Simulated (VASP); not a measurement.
Input of a VASP 6.6.1 run:

The input INCAR:

```
SYSTEM = Cr2O
PREC     = Accurate       ! precision mode
ENCUT    = 600            ! plane-wave cutoff, eV
EDIFF    = 1E-6           ! SCF threshold, eV
ISMEAR   = -1             ! smearing method
SIGMA    = 0.06122561905347299 ! smearing width, eV
LREAL    = .FALSE.        ! projectors in reciprocal space
LASPH    = .TRUE.         ! aspherical terms in the spheres
NELM     = 120            ! most SCF steps
ALGO     = Normal         ! electronic algorithm
ISIF     = 2              ! what is computed and relaxed
LWAVE    = .FALSE.        ! write WAVECAR
LCHARG   = .TRUE.         ! write CHGCAR
GGA      = PE             ! functional
LELF     = .TRUE.         ! ELF
LVHAR    = .TRUE.       
NBANDS   = 22             ! bands
GGA_COMPAT= .FALSE.
```

KPOINTS

```
Automatic mesh
0
G
  19 19 19
  0 0 0
```

The input POSCAR:

```
Cr2O
1.0
    0.0000000000      2.4946496774      2.4946496774
    2.4946496774      0.0000000000      2.4946496774
    2.4946496774      2.4946496774      0.0000000000
Cr O
2 1
Direct
    0.2500000000      0.2500000000      0.2500000000
    0.7500000000      0.7500000000      0.7500000000
    0.0000000000      0.0000000000      0.0000000000
```

Potentials or basis: VASP PAW PBE potentials, release 64 (Cr_pv, O).

Run with:

```console
$ cat potpaw_PBE.64/Cr_pv/POTCAR potpaw_PBE.64/O/POTCAR > POTCAR
$ mpirun -np 1 vasp_std > vasp.out
```

(1) Predict the band gap on the k mesh.

(2) Estimate the pressure.

Results:

(1) zero (bands 15 and 16 overlap by 1.02 eV).

(2) -3.8 GPa.

Caveat: the cell stands under tension; the run has no spin polarisation.

Timing: a run of the PBE single point behind this (3 atoms in its input) took 77 s of wall time on one MPI rank of Intel Xeon 6975P-C (Granite Rapids). The host was shared, so the time is rough.
